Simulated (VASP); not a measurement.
# Ge in VASP: single point with PBE

Aim: the single point of Ge with PBE.

All numbers are computed with VASP 6.6.1; they aren't measurements. Logs are shortened: lines on timing, memory, paths and dates and some standing lists are left out, and cuts for length are marked.

### 1 The cell of the first run

The cell holds a sublattice, 2 atoms: a = 5.235 Å, b = 5.235 Å, c = 4.165 Å, α = 90.00°, β = 90.00°, γ = 120.00°.

### 2 Single point, PBE, collinear spin

The input, INCAR:

```
SYSTEM = Ge
ALGO = Normal ; EDIFF = 1E-6
ENCUT = 410 ; GGA = PE
GGA_COMPAT = .FALSE. ; ISIF = 2
ISMEAR = 0 ; ISPIN = 2
LASPH = .TRUE. ; LCHARG = .TRUE.
LELF = .TRUE. ; LORBIT = 11
LREAL = .FALSE. ; LVHAR = .TRUE.
LWAVE = .FALSE. ; MAGMOM = 1 1
NBANDS = 25 ; NELM = 200
PREC = Accurate ; SIGMA = 0.1
```

The input, KPOINTS:

```
k-points
0
G
  9 9 8
  0 0 0
```

The input, POSCAR:

```
Ge
1.0
    5.2346581728      0.0000000000      0.0000000000
   -2.6173290864      4.5333469578      0.0000000000
    0.0000000000      0.0000000000      4.1654920600
Ge
2
Direct
    0.6666666700      0.3333333300      0.2500000000
    0.3333333300      0.6666666700      0.7500000000
```

Potentials or basis: VASP PAW PBE potentials, release 64 (Ge_d).

The run is started by

```sh
cat potpaw_PBE.64/Ge_d/POTCAR > POTCAR
mpirun -np 1 vasp_std > vasp.out
```

OUTCAR:

```text
SYSTEM = Ge
   EDIFF = 1E-6
   ENCUT = 410
   GGA = PE
   ISIF = 2
   ISMEAR = 0
   ISPIN = 2
   LASPH = .TRUE.
   LORBIT = 11
   LREAL = .FALSE.
   NELM = 200
   PREC = Accurate

 ion  position               nearest neighbor table
   1  0.667  0.333  0.250-
   2  0.333  0.667  0.750-

  LATTYP: Found a hexagonal cell.
 ALAT       =     5.2346581728
 C/A-ratio  =     0.7957524489

  Lattice vectors:

 A1 = (   5.2346581728,   0.0000000000,   0.0000000000)
 A2 = (  -2.6173290864,   4.5333469578,   0.0000000000)
 A3 = (   0.0000000000,   0.0000000000,   4.1654920600)

Analysis of symmetry for initial positions (statically):
=====================================================================
 Subroutine PRICEL returns:
 Original cell was already a primitive cell.

 Routine SETGRP: Setting up the symmetry group for a
 hexagonal supercell.

 Subroutine GETGRP returns: Found 24 space group operations
 (whereof 12 operations were pure point group operations)
 out of a pool of 24 trial point group operations.

The static configuration has the point symmetry D_3d.
 The point group associated with its full space group is D_6h.

Analysis of symmetry for dynamics (positions and initial velocities):
=====================================================================
 Subroutine PRICEL returns:
 Original cell was already a primitive cell.

 Routine SETGRP: Setting up the symmetry group for a
 hexagonal supercell.

 Subroutine GETGRP returns: Found 24 space group operations
 (whereof 12 operations were pure point group operations)
 out of a pool of 24 trial point group operations.

The dynamic configuration has the point symmetry D_3d.
 The point group associated with its full space group is D_6h.

Analysis of structural, dynamic, and magnetic symmetry:
=====================================================================
 Subroutine PRICEL returns:
 Original cell was already a primitive cell.

 Routine SETGRP: Setting up the symmetry group for a
 hexagonal supercell.

 Subroutine GETGRP returns: Found 24 space group operations
 (whereof 12 operations were pure point group operations)
 out of a pool of 24 trial point group operations.

The overall configuration has the point symmetry D_3d.
 The point group associated with its full space group is D_6h.

 Subroutine INISYM returns: Found 24 space group operations
 (whereof 12 operations are pure point group operations),
 and found     1 'primitive' translations

----------------------------------------------------------------------------------------

                                     Primitive cell

  volume of cell :      98.8493

  direct lattice vectors                    reciprocal lattice vectors
     5.234658173  0.000000000  0.000000000     0.191034441  0.110293786  0.000000000
    -2.617329086  4.533346958  0.000000000     0.000000000  0.220587572  0.000000000
     0.000000000  0.000000000  4.165492060     0.000000000  0.000000000  0.240067676

  length of vectors
     5.234658173  5.234658173  4.165492060     0.220587572  0.220587572  0.240067676

  position of ions in fractional coordinates (direct lattice)
     0.666666670  0.333333330  0.250000000
     0.333333330  0.666666670  0.750000000

  ion indices of the primitive-cell ions
   primitive index   ion index
                 1           1
                 2           2

----------------------------------------------------------------------------------------

 KPOINTS: k-points

Automatic generation of k-mesh.
 Grid dimensions read from file:
 generate k-points for:    9    9    8

 Generating k-lattice:

  Cartesian coordinates                     Fractional coordinates (reciprocal lattice)
     0.021226049  0.012254865  0.000000000     0.111111111  0.000000000  0.000000000
     0.000000000  0.024509730  0.000000000     0.000000000  0.111111111  0.000000000
     0.000000000  0.000000000  0.030008460     0.000000000  0.000000000  0.125000000

  Length of vectors
     0.024509730  0.024509730  0.030008460

  Shift w.r.t. Gamma in fractional coordinates (k-lattice)
     0.000000000  0.000000000  0.000000000

 Subroutine IBZKPT returns following result:
 ===========================================

 Found     60 irreducible k-points:

 Following reciprocal coordinates:
            Coordinates               Weight
  0.000000  0.000000  0.000000      1.000000
  0.111111  0.000000  0.000000      6.000000
  0.222222  0.000000  0.000000      6.000000
  0.333333  0.000000  0.000000      6.000000
  0.444444  0.000000  0.000000      6.000000
  0.111111  0.111111  0.000000      6.000000
[... 16 lines left out ...]
  0.333333  0.222222  0.125000     24.000000
  0.333333  0.333333  0.125000      4.000000
 [... further k-points ...]
   k-points           NKPTS =     60   k-points in BZ     NKDIM =     60   number of bands    NBANDS=     25
   number of dos      NEDOS =    301   number of ions     NIONS =      2
   total plane-waves  NPLWV =  36288
   dimension x,y,z NGX =    36 NGY =   36 NGZ =   28
   dimension x,y,z NGXF=    72 NGYF=   72 NGZF=   56
   ions per type =               2
   NGX,Y,Z   is equivalent  to a cutoff of  11.43, 11.43, 11.17 a.u.
   NGXF,Y,Z  is equivalent  to a cutoff of  22.87, 22.87, 22.35 a.u.
 SYSTEM =  Ge
   PREC   = accura    normal or accurate (medium, high low for compatibility)
   ISTART =      0    job   : 0-new  1-cont  2-samecut
   ICHARG =      2    charge: 1-file 2-atom 10-const
   ISPIN  =      2    spin polarized calculation?
   LNONCOLLINEAR =      F non collinear calculations
   LSORBIT =      F    spin-orbit coupling
   LASPH  =      T    aspherical Exc in radial PAW
   ENCUT  =  410.0 eV  30.13 Ry    5.49 a.u.   8.64  8.64  6.88*2*pi/ulx,y,z
   NELM   =    200;   NELMIN=  2; NELMDL= -5     # of ELM steps
   EDIFF  = 0.1E-05   stopping-criterion for ELM
   LREAL  =      F    real-space projection
   EDIFFG = 0.1E-04   stopping-criterion for IOM
   NSW    =      0    number of steps for IOM
   IBRION =     -1    ionic relax: 0-MD 1-quasi-New 2-CG
   NFREE  =      0    steps in history (QN), initial steepest desc. (CG)
   ISIF   =      2    stress and relaxation
   ISYM   =      2    0-nonsym 1-usesym 2-fastsym
   POTIM  = 0.5000    time-step for ionic-motion
   TEBEG  =    0.0;   TEEND  =   0.0 temperature during run
   PSTRESS=    0.0 pullay stress
   NELECT =      28.0000    total number of electrons
   NUPDOWN=      -1.0000    fix difference up-down
   EMIN   =  10.00;   EMAX   =-10.00  energy-range for DOS
   EFERMI =   0.00;   METHOD = LEGACY
   ISMEAR =     0;   SIGMA  =   0.10  broadening in eV -4-tet -1-fermi 0-gaus
   EFERMI_NEDOS =   21; number of points for ismear=-14 and -15
   IALGO  =     38    algorithm
   IMIX   =      4    mixing-type and parameters
     AMIX     =   0.40;   BMIX     =  1.00
     AMIX_MAG =   1.60;   BMIX_MAG =  1.00
  volume/ion in A,a.u.               =      49.42       333.53
  Fermi-wavevector in a.u.,A,eV,Ry     =   1.075151  2.031742 15.727663  1.155951
  Thomas-Fermi vector in A             =   2.211000
   LORBIT       =     11    0 simple, 1 ext, 2 COOP (PROOUT), +10 PAW based schemes
   GGA     = PE    functional components
   LHFCALC =     F    Hartree Fock is set to
   AEXX    =    0.0000 exact exchange contribution
   IVDW    =     0    specifies the selected vdW correction
   LEPSILON=     F    determine dielectric tensor
   LRPA    =     F    only Hartree local field effects (RPA)
 spin polarized calculation
 Gauss-broadening in eV      SIGMA  =   0.10
  energy-cutoff  :      410.00
  volume of cell :       98.85
 maximum number of plane-waves:      1883
 NGX is ok and might be reduce to    36
   NGX = 17   NGY = 17   NGZ = 13

 number of electron      27.9999978 magnetization       0.0009008

 number of electron      27.9999978 magnetization      -0.0005719

 Free energy of the ion-electron system (eV)
  ---------------------------------------------------
  ext. energy  EPLUGINS =         0.00000000
  ---------------------------------------------------
  free energy    TOTEN  =        -5.57205219 eV

  energy without entropy =       -5.55982206  energy(sigma->0) =       -5.56593713

 E-fermi :  -0.2156     XC(G=0):  -7.0304

 val. band max:       -0.2180801144   @ k =   0.4444   0.0000   0.2500
 cond. band min:      -0.1960901224   @ k =   0.1111   0.1111   0.3750
 fundamental gap:      0.0219899920
 Fermi energy:        -0.2156421618

 spin component 1

 k-point     1 :       0.0000    0.0000    0.0000
  band No.  band energies     occupation
      1     -25.0993      1.00000
      2     -25.0976      1.00000
      3     -25.0976      1.00000
      4     -25.0939      1.00000
      5     -25.0888      1.00000
      6     -25.0888      1.00000
[... 17 lines left out ...]
     24      10.5144      0.00000
     25      10.5144      0.00000
[... 621 lines left out ...]
      3     -25.0963      1.00000
      4     -25.0932      1.00000
      5     -25.0932      1.00000
      6     -25.0908      1.00000
[... 17 lines left out ...]
     24      10.2087      0.00000
     25      11.8804      0.00000

 [... further k-points ...]

 spin component 2

 k-point     1 :       0.0000    0.0000    0.0000
  band No.  band energies     occupation
      1     -25.0994      1.00000
      2     -25.0976      1.00000
      3     -25.0976      1.00000
      4     -25.0939      1.00000
      5     -25.0888      1.00000
      6     -25.0888      1.00000
[... 17 lines left out ...]
     24      10.5141      0.00000
     25      10.5141      0.00000
[... 621 lines left out ...]
      3     -25.0963      1.00000
      4     -25.0933      1.00000
      5     -25.0933      1.00000
      6     -25.0908      1.00000
[... 17 lines left out ...]
     24      10.2084      0.00000
     25      11.9100      0.00000

 [... further k-points ...]

------------------------ aborting loop because EDIFF is reached ----------------------------------------

  FORCE on cell =-STRESS in cart. coord.  units (eV):
  Direction    XX          YY          ZZ          XY          YZ          ZX
  --------------------------------------------------------------------------------------
  -------------------------------------------------------------------------------------
  Total       -4.1967509     -4.1967509     -6.2362394      0.0000000      0.0000000      0.0000000
  in kB      -68.0221223    -68.0221223   -101.0787265      0.0000000      0.0000000      0.0000000
  external PRESSURE =     -79.0409903 kB  Pullay stress =       0.0000000 kB

 VOLUME and BASIS-vectors are now :
 -----------------------------------------------------------------------------
  energy-cutoff  :      410.00
  volume of cell :       98.85
      direct lattice vectors                 reciprocal lattice vectors
     5.234658173  0.000000000  0.000000000     0.191034441  0.110293786  0.000000000
    -2.617329086  4.533346958  0.000000000     0.000000000  0.220587572  0.000000000
     0.000000000  0.000000000  4.165492060     0.000000000  0.000000000  0.240067676

 POSITION                                       TOTAL-FORCE (eV/Angst)
 -----------------------------------------------------------------------------------
      2.61733      1.51112      1.04137        -0.000000      0.000000      0.000000
     -0.00000      3.02223      3.12412         0.000000     -0.000000      0.000000
 -----------------------------------------------------------------------------------
    total drift:                               -0.000004      0.000002      0.000000

  FREE ENERGIE OF THE ION-ELECTRON SYSTEM (eV)
  ---------------------------------------------------
  free  energy   TOTEN  =        -5.5720521944 eV

  energy  without entropy=       -5.5598220641  energy(sigma->0) =       -5.56593713

 total charge

# of ion       s       p       d       tot
------------------------------------------
    1        1.311   0.668   9.961  11.939
    2        1.311   0.668   9.961  11.939
--------------------------------------------------
tot          2.621   1.335  19.921  23.878

 magnetization (x)

# of ion       s       p       d       tot
------------------------------------------
    1       -0.000  -0.000  -0.000  -0.000
    2       -0.000  -0.000  -0.000  -0.000
--------------------------------------------------
tot         -0.000  -0.000  -0.000  -0.000
```

Wall time 3.7 min (1 thread of Oxide Virtual Turin-like, shared host); peak memory 0.27 GiB.

What came out:

```
Free energy                                           : -5.5721 eV
Pressure                                              : -7.9 GPa
Band gap on the k mesh                                : zero (filled and empty bands overlap)
Net moment                                            : 0.00 μB per cell
Valence electrons inside the program's atomic spheres : Ge 11.94
```

Stress tensor (GPa, compression positive):
```
 -6.80   0.00   0.00
  0.00  -6.80   0.00
  0.00   0.00 -10.11
```

Levels at points of the mesh, in eV from the Fermi level:
Spin up:
```csv
k point,band 12,band 13,band 14,band 15,band 16,band 17
"(0.00, 0.00, 0.00)",-6.02,-0.17,-0.17,0.83,2.03,2.03
"(0.00, 0.00, 0.50)",-7.18,0.13,0.13,1.25,1.25,1.25
```
Spin down:
```
           k point  band 10  band 11  band 12  band 13  band 14  band 15  band 16  band 17  band 18  band 19
(0.00, 0.00, 0.00)   -24.87    -8.50    -6.02    -0.17    -0.17     0.83     2.03     2.03     3.73     5.02
(0.00, 0.00, 0.50)   -24.87    -7.18    -7.18     0.13     0.13     1.25     1.25     1.25     1.25     6.85
```

The gap in the log of VASP goes by the Fermi energy; the results here count the filled bands.